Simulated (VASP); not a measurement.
Here is a VASP 6.6.1 calculation.

The input INCAR:

```
SYSTEM = Mg2BeS3
  PREC = Accurate
  ENCUT = 600
  EDIFF = 1E-7
  ISMEAR = 0
  SIGMA = 0.15
  LREAL = .False.
  LASPH = .True.
  NELM = 120
  ALGO = Normal
  ISIF = 3
  LWAVE = .False.
  LCHARG = .False.
  GGA = PE
  IBRION = 2
  NSW = 36
  EDIFFG = -0.08
  GGA_COMPAT = .False.
  NELMIN = 4
```

File KPOINTS:

```
regular mesh
0
Gamma
  3 3 3
  0 0 0
```

POSCAR

```
Mg2BeS3
1.0
    2.4469647000     -5.4324973700      0.0000000000
    2.4469647000      5.4324973700      0.0000000000
    0.0000000000      0.0000000000      3.8247327200
Mg Be S
2 1 3
Direct
    0.6562623200      0.3437376800      0.5000000000
    0.3437376800      0.6562623200      0.5000000000
    0.0000000000      0.0000000000      0.0000000000
    0.1478336900      0.8521663100      0.5000000000
    0.8521663100      0.1478336900      0.5000000000
    0.5000000000      0.5000000000      0.0000000000
```

Potentials or basis: VASP PAW PBE potentials, release 64 (Mg, Be, S).

Launch:

```bash
$ cat potpaw_PBE.64/Mg/POTCAR potpaw_PBE.64/Be/POTCAR potpaw_PBE.64/S/POTCAR > POTCAR
$ mpirun -np 1 vasp_std > vasp.out
```

Task: What does it give for the space group after relaxing (to 0.1 Å)?

Result: Cmmm (No. 65).

Task: Predict the relaxed volume.

Result: 17.83 Å³/atom.

The path:
```csv
step,energy change (eV),largest force (eV/Å),pressure (GPa),volume (Å³)
1,0.0000,3.8603,8.92,101.69
2,-0.8561,0.3830,-4.55,115.77
3,-1.0504,0.2624,-1.67,110.06
4,-1.0503,0.2934,-1.54,109.89
5,-1.0956,0.1419,-0.20,107.48
6,-1.1046,0.1200,0.77,105.97
7,-1.1137,0.0956,0.12,106.80
8,-1.1145,0.0848,-0.15,107.17
9,-1.1154,0.0324,-0.01,106.98
```

Caveat: the k points lie up to 0.57 Å⁻¹ apart in the final cell; the relaxation stopped at a loose force limit of 0.08 eV/Å, so its end isn't a converged minimum.

Run time: the PBE cell relaxation behind this (6 atoms in its input) needed 97 s on one MPI rank of Intel Xeon 8481C. The host was shared with other jobs.
